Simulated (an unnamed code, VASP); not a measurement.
CdF2 in VASP and in the unnamed code

Contents of INCAR:

```
PREC = Accurate
ENCUT = 520
EDIFF = 1E-6
ISMEAR = 0
SIGMA = 0.1
LREAL = False
LASPH = True
NELM = 100
ALGO = Normal
ISIF = 2
LWAVE = False
LCHARG = False
GGA = PE
NBANDS = 35
```

The input KPOINTS:

```
Automatic mesh
0
Gamma
  6 6 2
```

File POSCAR:

```
CdF2
1.0
    2.7512856000      0.0000000000      0.0000000000
   -1.3756428000      2.3826832227      0.0000000000
    0.0000000000      0.0000000000     10.7013727657
Cd F
2 4
Direct
    0.3333333333      0.6666666667      0.2500000000
    0.6666666667      0.3333333333      0.7500000000
    0.3333333333      0.6666666667      0.6275000000
    0.6666666667      0.3333333333      0.1275000000
    0.3333333333      0.6666666667      0.8725000000
    0.6666666667      0.3333333333      0.3725000000
```

Input for the unnamed code:

```yaml
crystal:
  lattice:
    - [2.7512856, 0.0, 0.0]
    - [-1.3756428, 2.3826832227, 0.0]
    - [0.0, 0.0, 10.7013727657]
  atoms:
    - { symbol: Cd, position: [0.3333333333, 0.6666666667, 0.25] }
    - { symbol: Cd, position: [0.6666666667, 0.3333333333, 0.75] }
    - { symbol: F, position: [0.3333333333, 0.6666666667, 0.6275] }
    - { symbol: F, position: [0.6666666667, 0.3333333333, 0.1275] }
    - { symbol: F, position: [0.3333333333, 0.6666666667, 0.8725] }
    - { symbol: F, position: [0.6666666667, 0.3333333333, 0.3725] }
basis:
  ecutwfc: 420
kpoints:
  mp_grid: { grid: [6, 6, 2] }
hamiltonian:
  xc: pbe
scf:
  occupations: { method: gaussian, width: 0.1 }
  lower_state_search: "off"
output:
  forces: true
  stress: true
  eigenvalues: true
```

Alike in both runs: task single point; functional PBE; k mesh 6 × 6 × 2; occupations gaussian, width 0.1 eV; no spin polarisation.

|  | VASP | unnamed code |
| --- | --- | --- |
| version | VASP 6.6.1 | unnamed code |
| potentials or method | VASP PAW PBE potentials, release 64 (Cd, F) | scalar-relativistic, plane waves, PAW |
| plane-wave cutoff (eV) | 520 | 420 |
| valence electrons in the cell | 52 | 68 |

The unnamed code gave:

| Quantity | Value |
| --- | --- |
| gap on the k mesh at the Fermi level (eV) | 3.23 |
| least direct gap on the mesh (eV) | 3.85 |
| rms of the force components (eV/Å) | 1.595 |

Task: What did VASP give for the same quantities?

Result: gap on the k mesh at the Fermi level (eV): 3.21; least direct gap on the mesh (eV): 3.80; rms of the force components (eV/Å): 1.773.

Atom by atom the forces differ by 0.178 eV/Å (rms over components). With one functional, cell and mesh, what is left measures potentials, basis and numerics. VASP's potentials hold 52 valence electrons a cell and the unnamed code's 68, so a difference there can come from the potentials and not from the codes.

The k mesh is coarse, so the values compare programs but aren't converged.

Run times:

- unnamed code: 1.8 s of wall time on 1 thread of an Arm Neoverse V2, started by `dft run input.yaml --threads 1 --pin off --max-ram 2560MiB --backend cpu --events-out ev --progress --plain --runs-dir out`.

Each run was timed once on a shared host, so it is rough. A time includes anything else that the run computed. The unnamed code was a development build. These times show the scale of the cost.
